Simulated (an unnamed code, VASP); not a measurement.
# YP: VASP beside the unnamed code

File INCAR:

```
PREC = Accurate
ENCUT = 500
EDIFF = 1E-6
ISMEAR = 0
SIGMA = 0.05
LREAL = False
LASPH = True
NELM = 120
ALGO = Normal
ISIF = 2
LWAVE = False
LCHARG = False
NBANDS = 15
GGA_COMPAT = False
```

Contents of KPOINTS:

```
Automatic mesh
0
Gamma
  10 10 10
```

The input POSCAR:

```
YP
1.0
    3.4732967967      0.0000000000      0.0000000000
    0.0000000000      3.4732967967      0.0000000000
    0.0000000000      0.0000000000      3.4732967967
Y P
1 1
Direct
    0.0000000000      0.0000000000      0.0000000000
    0.5000000000      0.5000000000      0.5000000000
```

Input for the unnamed code:

```yaml
crystal:
  lattice:
    - [3.4732967967, 0.0, 0.0]
    - [0.0, 3.4732967967, 0.0]
    - [0.0, 0.0, 3.4732967967]
  atoms:
    - { symbol: "Y", position: [0.0, 0.0, 0.0] }
    - { symbol: P, position: [0.5, 0.5, 0.5] }
basis:
  ecutwfc: 420
  ecutrho_ratio: 4
kpoints:
  mp_grid: { grid: [10, 10, 10] }
hamiltonian:
  xc: lda
scf:
  occupations: { method: gaussian, width: 0.05 }
output:
  forces: true
  stress: true
  eigenvalues: true
  populations: true
```

Alike in both runs: task single point; functional LDA; k mesh 10 × 10 × 10; occupations gaussian, width 0.05 eV; no spin polarisation.

```csv
,VASP,unnamed code
version,VASP 6.6.1,unnamed code
potentials or method,"VASP PAW LDA potentials, release 64 (Y_sv, P), cutoff 500 eV","scalar-relativistic, plane waves, PAW"
valence electrons in the cell,16,16
```

|  | VASP | unnamed code | unnamed code less VASP |
| --- | --- | --- | --- |
| gap on the k mesh at the Fermi level (eV) | none | none | - |
| pressure (GPa) | -5.5 | -5.5 | -0.01 |

LDA's correlation is that of Perdew and Zunger in VASP and of Perdew and Wang (1992) in the unnamed code. A gap of «none» marks a metal or a gap that the smearing closes.

How long it took:

|  | VASP | unnamed code |
| --- | --- | --- |
| wall time | not given | 1 s |
| run on | 1 core | 2 threads |
| processor | Intel Xeon 6975P-C (Granite Rapids) | Arm Neoverse V2 |
| launch command | `mpirun -np 1 vasp_std > vasp.out` | `dft run input.yaml --threads 2 --pin off --max-ram 2662MiB --backend cpu --events-out ev --progress --plain --runs-dir out` |

Each time is that of a single run on a shared host, so it is rough. A run may also have computed things that aren't shown. The unnamed code was a development build.
